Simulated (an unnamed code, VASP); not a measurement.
## InSb3 in VASP and in the unnamed code

INCAR

```
SYSTEM = InSb3
PREC = Accurate
ENCUT = 520
EDIFF = 1E-7
ISMEAR = 0
SIGMA = 0.15
LREAL = .False.
LASPH = .True.
NELM = 100
ALGO = Normal
ISIF = 2
LWAVE = .False.
LCHARG = .False.
GGA = PE
IVDW = 12
NBANDS = 22
```

Contents of KPOINTS:

```
regular mesh
0
Gamma
  10 10 10
  0 0 0
```

The input POSCAR:

```
InSb3
1.0
    4.9226455469      0.0000000000      0.0000000000
    0.0000000000      4.9226455469      0.0000000000
    0.0000000000      0.0000000000      4.3546479838
In Sb
1 3
Direct
    0.0000000000      0.0000000000      0.0000000000
    0.5000000000      0.0000000000      0.5000000000
    0.0000000000      0.5000000000      0.5000000000
    0.5000000000      0.5000000000      0.0000000000
```

Input for the unnamed code:

```yaml
crystal:
  lattice:
    - [4.9226455469, 0.0, 0.0]
    - [0.0, 4.9226455469, 0.0]
    - [0.0, 0.0, 4.3546479838]
  atoms:
    - { symbol: In, position: [0.0, 0.0, 0.0] }
    - { symbol: Sb, position: [0.5, 0.0, 0.5] }
    - { symbol: Sb, position: [0.0, 0.5, 0.5] }
    - { symbol: Sb, position: [0.5, 0.5, 0.0] }
basis:
  ecutwfc: 420
kpoints:
  mp_grid: { grid: [10, 10, 10] }
hamiltonian:
  xc: pbe
  dispersion: d3bj
scf:
  occupations: { method: gaussian, width: 0.15 }
output:
  forces: true
  stress: true
  eigenvalues: true
```

Change from the starting cell: strain +0.040 along x and y, -0.080 along z, atoms carried along.

Alike in both runs: task single point; functional PBE; dispersion D3(BJ); k mesh 10 × 10 × 10; occupations gaussian, width 0.15 eV; no spin polarisation.

|  | VASP | unnamed code |
| --- | --- | --- |
| version | VASP 6.6.1 | unnamed code |
| potentials or method | VASP PAW PBE potentials, release 64 (In_d, Sb) | scalar-relativistic, plane waves, PAW |
| plane-wave cutoff (eV) | 520 | 420 |
| valence electrons in the cell | 28 | 58 |

```tsv
	VASP	unnamed code	unnamed code less VASP
gap on the k mesh at the Fermi level (eV)	none	none	-
pressure (GPa)	0.1	0.2	+0.09
traceless stress, the component that is largest in VASP (GPa)	-0.58	-0.58	+0.001
```

A gap of «none» marks a metal or a gap that the smearing closes. VASP's potentials hold 28 valence electrons a cell and the unnamed code's 58, so a difference there can come from the potentials and not from the codes.

Spin-orbit coupling is off throughout.

Run times:

|  | VASP | unnamed code |
| --- | --- | --- |
| wall time | not given | 11 s |
| run on | 1 core | 2 threads |
| processor | Intel Xeon 6975P-C (Granite Rapids) | Intel Xeon at 2.7 GHz |
| launch command | `mpirun -np 1 vasp_std > vasp.out` | `dft run input.yaml --threads 2 --pin off --max-ram 5120MiB --backend cpu --events-out ev --progress --plain --runs-dir out` |

Each time is that of a single run on a host shared with other jobs, which can slow it. A time includes anything else that the run computed. The unnamed code was a development build. These times show the scale of the cost.
